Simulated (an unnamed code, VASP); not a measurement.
## Two plane-wave programs on SrWN2

```xyz
4
Lattice="1.6126 0.9310 6.7907 -1.6126 0.9310 6.7907 0.0000 -1.8621 6.7907" Properties=species:S:1:pos:R:3 pbc="T T T"
Sr    0.0000    0.0000    0.0000
W     0.0000    0.0000   10.1860
N     0.0000    0.0000   17.9611
N     0.0000    0.0000    2.4109
```

Alike in both runs: functional PBE; k mesh 6 × 6 × 6; occupations gaussian, width 0.1 eV; no spin polarisation.

The unnamed code relaxed the structure, and its values are those at the end. VASP's run is a single point on that final structure, the one shown.

```csv
,VASP,unnamed code
version,VASP 6.6.1,unnamed code
potentials or method,"VASP PAW PBE potentials, release 64 (Sr_sv, W_sv, N)","scalar-relativistic, plane waves, PAW"
plane-wave cutoff (eV),520,420
valence electrons in the cell,34,34
```

|  | VASP | unnamed code | unnamed code less VASP |
| --- | --- | --- | --- |
| gap on the k mesh at the Fermi level (eV) | none | none | - |
| pressure (GPa) | 0.7 | -0.1 | -0.76 |
| rms of the force components (eV/Å) | 0.008 | 0.010 | +0.0013 |

A gap of «none» marks a metal or a gap that the smearing closes.

The k mesh is coarse, so the values compare programs but aren't converged. Spin-orbit coupling is off throughout.

Cost of the runs:

|  | unnamed code | VASP |
| --- | --- | --- |
| wall time | 29 s | not given |
| run on | 1 thread | 1 core |
| processor | Intel Xeon at 2.7 GHz | Intel Xeon Platinum 8559C (Emerald Rapids) |
| launch command | `dft run input.yaml --threads 1 --pin off --max-ram 2560MiB --backend cpu --events-out ev --progress --plain --runs-dir out` | `mpirun -np 1 vasp_std > vasp.out` |

Each time is that of a single run on a host shared with other jobs, which can slow it. The unnamed code's time covers its whole relaxation, of 12 steps. The unnamed code was a development build.
